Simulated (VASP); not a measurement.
# BN (P6_3/mmc) in VASP: further runs

The runs below take BN through relaxation of cell and atoms, with PBE+D3(BJ).

Program: VASP 6.6.1. These are calculated values, not measurements. Logs are shortened: lines on timing, memory, paths and dates and some standing lists are left out, and cuts for length are marked.

## (1) The cell of the first run

It takes space group P6_3/mmc (No. 194, hexagonal). Conventional cell: a = 2.507 Å, b = 2.507 Å, c = 6.618 Å, α = 90.00°, β = 90.00°, γ = 120.00°. B (site symmetry -6m2) has 3 N at 1.45 Å within 1.9 Å. N (site symmetry -6m2) has 3 B at 1.45 Å within 1.9 Å.

## (2) Relaxation of cell and atoms, PBE+D3(BJ), target pressure 2 GPa, at which the enthalpy is minimised

INCAR

```
SYSTEM = BN
PREC = Accurate ; ENCUT = 600
EDIFF = 1E-7 ; ISMEAR = 0
SIGMA = 0.01 ; LREAL = .False.
LASPH = .True. ; NELM = 120
ALGO = Normal ; ISIF = 3
LWAVE = .False. ; LCHARG = .False.
GGA = PE ; IVDW = 12
IBRION = 2 ; NSW = 100
EDIFFG = -0.002 ; PSTRESS = 20.0
GGA_COMPAT = .False. ; NELMIN = 4
```

KPOINTS

```
regular mesh
0
Gamma
  10 10 4
  0 0 0
```

POSCAR

```
BN
1.0
    2.5065299623      0.0000000000      0.0000000000
   -1.2532649811      2.1707186227      0.0000000000
    0.0000000000      0.0000000000      6.6179914897
B N
2 2
Direct
    0.3333333333      0.6666666667      0.2500000000
    0.6666666667      0.3333333333      0.7500000000
    0.6666666667      0.3333333333      0.2500000000
    0.3333333333      0.6666666667      0.7500000000
```

Potentials or basis: VASP PAW PBE potentials, release 64 (B, N).

On the command line:

```
$ cat potpaw_PBE.64/B/POTCAR potpaw_PBE.64/N/POTCAR > POTCAR
$ mpirun -np 1 vasp_std > vasp.out
```

OUTCAR:

```text
SYSTEM = BN
   PREC = Accurate
   ENCUT = 600
   EDIFF = 1E-7
   ISMEAR = 0
   LREAL = .False.
   LASPH = .True.
   NELM = 120
   ISIF = 3
   GGA = PE
   IVDW = 12
   IBRION = 2
   NSW = 100
   EDIFFG = -0.002
   PSTRESS = 20.0
   NELMIN = 4
 IVDW          = 12

 ion  position               nearest neighbor table
   1  0.333  0.667  0.250-   3 1.45   3 1.45   3 1.45
   2  0.667  0.333  0.750-   4 1.45   4 1.45   4 1.45
   3  0.667  0.333  0.250-   1 1.45   1 1.45   1 1.45
   4  0.333  0.667  0.750-   2 1.45   2 1.45   2 1.45

  LATTYP: Found a hexagonal cell.
 ALAT       =     2.5065299623
 C/A-ratio  =     2.6403001716

  Lattice vectors:

 A1 = (   2.5065299623,   0.0000000000,   0.0000000000)
 A2 = (  -1.2532649811,   2.1707186227,   0.0000000000)
 A3 = (   0.0000000000,   0.0000000000,   6.6179914897)

Analysis of symmetry for initial positions (statically):
=====================================================================
 Subroutine PRICEL returns:
 Original cell was already a primitive cell.

 Routine SETGRP: Setting up the symmetry group for a
 hexagonal supercell.

 Subroutine GETGRP returns: Found 24 space group operations
 (whereof 12 operations were pure point group operations)
 out of a pool of 24 trial point group operations.

The static configuration has the point symmetry D_3d.
 The point group associated with its full space group is D_6h.

Analysis of symmetry for dynamics (positions and initial velocities):
=====================================================================
 Subroutine PRICEL returns:
 Original cell was already a primitive cell.

 Routine SETGRP: Setting up the symmetry group for a
 hexagonal supercell.

 Subroutine GETGRP returns: Found 24 space group operations
 (whereof 12 operations were pure point group operations)
 out of a pool of 24 trial point group operations.

The dynamic configuration has the point symmetry D_3d.
 The point group associated with its full space group is D_6h.

 Subroutine INISYM returns: Found 24 space group operations
 (whereof 12 operations are pure point group operations),
 and found     1 'primitive' translations

----------------------------------------------------------------------------------------

                                     Primitive cell

  volume of cell :      36.0083

  direct lattice vectors                    reciprocal lattice vectors
     2.506529962  0.000000000  0.000000000     0.398957928  0.230338467  0.000000000
    -1.253264981  2.170718623  0.000000000     0.000000000  0.460676934  0.000000000
     0.000000000  0.000000000  6.617991490     0.000000000  0.000000000  0.151103247

  length of vectors
[... 92 lines left out ...]
   ISIF   =      3    stress and relaxation
   ISYM   =      2    0-nonsym 1-usesym 2-fastsym
   POTIM  = 0.5000    time-step for ionic-motion
   TEBEG  =    0.0;   TEEND  =   0.0 temperature during run
   PSTRESS=   20.0 pullay stress
   NELECT =      16.0000    total number of electrons
   NUPDOWN=      -1.0000    fix difference up-down
   EMIN   =  10.00;   EMAX   =-10.00  energy-range for DOS
   EFERMI =   0.00;   METHOD = LEGACY
   ISMEAR =     0;   SIGMA  =   0.01  broadening in eV -4-tet -1-fermi 0-gaus
   EFERMI_NEDOS =   21; number of points for ismear=-14 and -15
   IALGO  =     38    algorithm
   IMIX   =      4    mixing-type and parameters
     AMIX     =   0.40;   BMIX     =  1.00
     AMIX_MAG =   1.60;   BMIX_MAG =  1.00
  volume/ion in A,a.u.               =       9.00        60.75
  Fermi-wavevector in a.u.,A,eV,Ry     =   1.249244  2.360729 21.233397  1.560611
  Thomas-Fermi vector in A             =   2.383294
   LORBIT       =      0    0 simple, 1 ext, 2 COOP (PROOUT), +10 PAW based schemes
   GGA     = PE    functional components
   LHFCALC =     F    Hartree Fock is set to
   AEXX    =    0.0000 exact exchange contribution
   IVDW    =    12    specifies the selected vdW correction
   LEPSILON=     F    determine dielectric tensor
   LRPA    =     F    only Hartree local field effects (RPA)
 conjugate gradient relaxation of ions
 non-spin polarized calculation
 Gauss-broadening in eV      SIGMA  =   0.01
  energy-cutoff  :      600.00
  volume of cell :       36.01
 maximum number of plane-waves:      1224
 NGX is ok and might be reduce to    20

--------------------------------------- Ionic step        1  -------------------------------------------

 number of electron      15.9999998 magnetization

 Free energy of the ion-electron system (eV)
  ---------------------------------------------------
  ext. energy  EPLUGINS =         0.00000000
  ---------------------------------------------------
  free energy    TOTEN  =       -35.15847999 eV

  energy without entropy =      -35.15847999  energy(sigma->0) =      -35.15847999

------------------------ aborting loop because EDIFF is reached ----------------------------------------

 Edisp (eV)   -0.56576

 E8    (eV) :    -0.1657
[... 119 lines left out ...]
  energy  without entropy=      -35.7223297850  energy(sigma->0) =      -35.72232979

  enthalpy is  TOTEN    =       -35.2769896979 eV   P V=        0.4453400871

[... ionic steps 4 to 7 ...]

--------------------------------------- Ionic step        8  -------------------------------------------

 number of electron      16.0000000 magnetization

------------------------ aborting loop because EDIFF is reached ----------------------------------------
[... 83 lines left out ...]
--------------------------------------- Ionic step       10  -------------------------------------------

 number of electron      16.0000001 magnetization

 Free energy of the ion-electron system (eV)
  ---------------------------------------------------
  ext. energy  EPLUGINS =         0.00000000
  ---------------------------------------------------
  free energy    TOTEN  =       -35.10581568 eV

  energy without entropy =      -35.10581568  energy(sigma->0) =      -35.10581568

 E-fermi :   2.9312     XC(G=0): -10.4774

 val. band max:        2.8646396278   @ k =   0.3000   0.3000   0.0000
 cond. band min:       6.9962854475   @ k =   0.5000   0.0000   0.0000
 fundamental gap:      4.1316458197
 Fermi energy:         2.9312154026

 k-point     1 :       0.0000    0.0000    0.0000
  band No.  band energies     occupation
      1     -15.1048      2.00000
      2     -14.6449      2.00000
      3      -3.7294      2.00000
      4      -0.9084      2.00000
      5       1.4574      2.00000
      6       1.4574      2.00000
      7       1.5244      2.00000
      8       1.5244      2.00000
      9       8.4892      0.00000
     10      13.8212      0.00000
     11      14.3234      0.00000
     12      14.3234      0.00000
[... 331 lines left out ...]
 k-point    24 :       0.4000    0.1000    0.2500
  band No.  band energies     occupation
      1     -11.8819      2.00000
      2     -11.7640      2.00000
      3      -5.8063      2.00000
      4      -5.7205      2.00000
      5      -1.8607      2.00000
      6      -1.7740      2.00000
      7       1.2282      2.00000
      8       2.3243      2.00000
      9       7.4304      0.00000
     10       8.5315      0.00000
     11      13.2972      0.00000
     12      13.5988      0.00000

 [... further k-points ...]

------------------------ aborting loop because EDIFF is reached ----------------------------------------

 Edisp (eV)   -0.60856

 E8    (eV) :    -0.1795
[... 31 lines left out ...]
  energy  without entropy=      -35.7143724780  energy(sigma->0) =      -35.71437248

  enthalpy is  TOTEN    =       -35.2915485796 eV   P V=        0.4228238984

 reached required accuracy - stopping structural energy minimisation
```

OSZICAR:

```text
N       E                     dE             d eps       ncg     rms          rms(c)
DAV:   1     0.754676282124E+02    0.75468E+02   -0.91626E+03  1008   0.139E+03
[... 92 lines left out ...]
       N       E                     dE             d eps       ncg     rms          rms(c)
DAV:   1    -0.351065071928E+02    0.34332E-02   -0.18120E-02  1084   0.145E+00    0.186E-01
DAV:   2    -0.351058454265E+02    0.66177E-03   -0.16253E-03  1196   0.384E-01    0.566E-02
DAV:   3    -0.351058211369E+02    0.24290E-04   -0.18012E-04  1148   0.123E-01    0.189E-02
DAV:   4    -0.351058161022E+02    0.50347E-05   -0.11233E-05  1228   0.340E-02    0.988E-03
DAV:   5    -0.351058155365E+02    0.56570E-06   -0.26494E-06  1184   0.137E-02    0.404E-03
DAV:   6    -0.351058156963E+02   -0.15982E-06   -0.36089E-07  1060   0.632E-03    0.559E-04
DAV:   7    -0.351058156824E+02    0.13941E-07   -0.85810E-09   564   0.104E-03
  10 F= -.35291549E+02 E0= -.35291549E+02  d E =-.322702E-04
```

CONTCAR:

```text
BN
   1.00000000000000
     2.5018025467144001    0.0000000000029022   -0.0000000000000000
    -1.2509012733047811    2.1666245607073060    0.0000000000000000
     0.0000000000000000    0.0000000000000000    6.2488977810078783
  B               N
     2     2
Direct
     0.3333333332999970    0.6666666667000030    0.2500000000000000
     0.6666666667000030    0.3333333332999970    0.7500000000000000
     0.6666666667000030    0.3333333332999970    0.2500000000000000
     0.3333333332999970    0.6666666667000030    0.7500000000000000

  0.00000000E+00  0.00000000E+00  0.00000000E+00
  0.00000000E+00  0.00000000E+00  0.00000000E+00
  0.00000000E+00  0.00000000E+00  0.00000000E+00
  0.00000000E+00  0.00000000E+00  0.00000000E+00
```

It took 1.9 min on 1 thread of Intel Xeon 8481C, shared host; peak memory 0.18 GiB.

What came out:

| Item | Value |
| --- | --- |
| Free energy | -35.7144 eV |
| Relaxed volume | 8.47 Å³/atom |
| Relaxed cell | a = 2.502 Å, b = 2.502 Å, c = 6.249 Å, α = 90.00°, β = 90.00°, γ = 120.00° |
| Space group after relaxing (to 0.1 Å) | P6_3/mmc (No. 194) |
| Energy change on relaxing (the run minimises the enthalpy) | +2.5 meV/atom |
| Ionic steps | 10 |
| Pressure after relaxing | 2.0 GPa |
| Band gap on the k mesh | 4.13 eV (least direct gap 4.49 eV) |
| Dispersion energy per atom | -0.152 eV |

Step by step:
| step | energy change (eV) | largest force (eV/Å) | pressure (GPa) | volume (Å³) |
| --- | --- | --- | --- | --- |
| 1 | 0.0000 | 0.0000 | -0.13 | 36.01 |
| 2 | 0.0073 | 0.0000 | 4.07 | 35.39 |
| 3 | 0.0019 | 0.0000 | 2.08 | 35.68 |
| 4 | 0.0016 | 0.0000 | 2.08 | 35.38 |
| 5 | 0.0042 | 0.0000 | 2.15 | 34.51 |
| 6 | 0.0308 | 0.0000 | 2.68 | 32.75 |
| 7 | 0.0093 | 0.0000 | 2.27 | 33.92 |
| 8 | 0.0103 | 0.0000 | 2.29 | 33.84 |
| 9 | 0.0086 | 0.0000 | 0.70 | 34.03 |
| 10 | 0.0099 | 0.0000 | 2.00 | 33.87 |

Final structure:
```yaml
crystal:
  lattice:
    - [2.50180, 0.00000, 0.00000]
    - [-1.25090, 2.16662, 0.00000]
    - [0.00000, 0.00000, 6.24890]
  atoms:
    - { symbol: B, position: [0.33333, 0.66667, 0.25000] }
    - { symbol: B, position: [0.66667, 0.33333, 0.75000] }
    - { symbol: N, position: [0.66667, 0.33333, 0.25000] }
    - { symbol: N, position: [0.33333, 0.66667, 0.75000] }
```

Caveat: the cell is relaxed towards a set pressure, so the run minimises the enthalpy, not the energy. A k mesh can miss the band edges.

## (3) Relaxation of cell and atoms, PBE+D3(BJ), target pressure 4 GPa, at which the enthalpy is minimised

This run uses another cell than the first one, of 8.52 Å³/atom.

INCAR

```
PREC = Accurate
ENCUT = 600
EDIFF = 1E-7
ISMEAR = 0
SIGMA = 0.01
LREAL = F
LASPH = T
NELM = 120
ALGO = Normal
ISIF = 3
LWAVE = F
LCHARG = F
GGA = PE
IVDW = 12
IBRION = 2
NSW = 100
EDIFFG = -0.002
PSTRESS = 40.0
GGA_COMPAT = F
NELMIN = 4
```

KPOINTS

```
regular mesh
0
Gamma
  10 10 4
```

POSCAR

```
BN
1.0
    2.5019561385      0.0000000000      0.0000000000
   -1.2509780692      2.1667575751      0.0000000000
    0.0000000000      0.0000000000      6.2863928131
B N
2 2
Direct
    0.3333333333      0.6666666667      0.2500000000
    0.6666666667      0.3333333333      0.7500000000
    0.6666666667      0.3333333333      0.2500000000
    0.3333333333      0.6666666667      0.7500000000
```

Potentials or basis: VASP PAW PBE potentials, release 64 (B, N).

On the command line:

```
$ cat potpaw_PBE.64/B/POTCAR potpaw_PBE.64/N/POTCAR > POTCAR
$ mpirun -np 1 vasp_std > vasp.out
```

It took 59 s on 1 thread of Intel Xeon 8481C, shared host; peak memory 0.17 GiB.

It converged, with:

| Property | Result |
| --- | --- |
| Free energy | -35.6886 eV |
| Relaxed volume | 8.17 Å³/atom |
| Relaxed cell | a = 2.498 Å, b = 2.498 Å, c = 6.049 Å, α = 90.00°, β = 90.00°, γ = 120.00° |
| Space group after relaxing (to 0.1 Å) | P6_3/mmc (No. 194) |
| Energy change on relaxing (the run minimises the enthalpy) | +6.1 meV/atom |
| Ionic steps | 9 |
| Pressure after relaxing | 4.0 GPa |
| Band gap on the k mesh | 4.11 eV (least direct gap 4.40 eV) |
| Dispersion energy per atom | -0.159 eV |

The path:
| step | energy change (eV) | largest force (eV/Å) | pressure (GPa) | volume (Å³) |
| --- | --- | --- | --- | --- |
| 1 | 0.0000 | 0.0000 | 1.87 | 34.08 |
| 2 | 0.0136 | 0.0000 | 6.15 | 33.52 |
| 3 | 0.0053 | 0.0000 | 4.08 | 33.79 |
| 4 | 0.0083 | 0.0000 | 4.07 | 33.54 |
| 5 | 0.0215 | 0.0000 | 4.13 | 32.81 |
| 6 | 0.0254 | 0.0000 | 4.17 | 32.64 |
| 7 | 0.0248 | 0.0000 | 4.16 | 32.67 |
| 8 | 0.0228 | 0.0000 | 3.41 | 32.75 |
| 9 | 0.0243 | 0.0000 | 4.01 | 32.68 |

Final structure:
```
B N
1.0
     2.49780    0.00000    0.00000
    -1.24890    2.16316    0.00000
     0.00000    0.00000    6.04923
B N
2 2
Cartesian
  0.0000 1.4421 1.5123
  1.2489 0.7211 4.5369
  1.2489 0.7211 1.5123
  0.0000 1.4421 4.5369
```

Levels at points of the mesh, in eV from the valence-band top:
```csv
k point,band 4,band 5,band 6,band 7,band 8,band 9,band 10,band 11,band 12
"(0.00, 0.00, 0.00)",-3.55,-1.41,-1.41,-1.32,-1.32,5.91,11.34,11.47,11.47
"(0.50, 0.00, 0.00)",-8.91,-4.26,-4.12,-1.89,-0.29,4.11,6.10,9.66,9.84
"(0.00, 0.00, 0.50)",-5.39,-1.37,-1.37,-1.37,-1.37,8.78,8.78,11.59,11.59
"(0.50, 0.00, 0.50)",-8.99,-4.19,-4.19,-1.01,-1.01,4.66,4.66,9.99,9.99
```

Caveat: the cell is relaxed towards a set pressure, so the run minimises the enthalpy, not the energy.
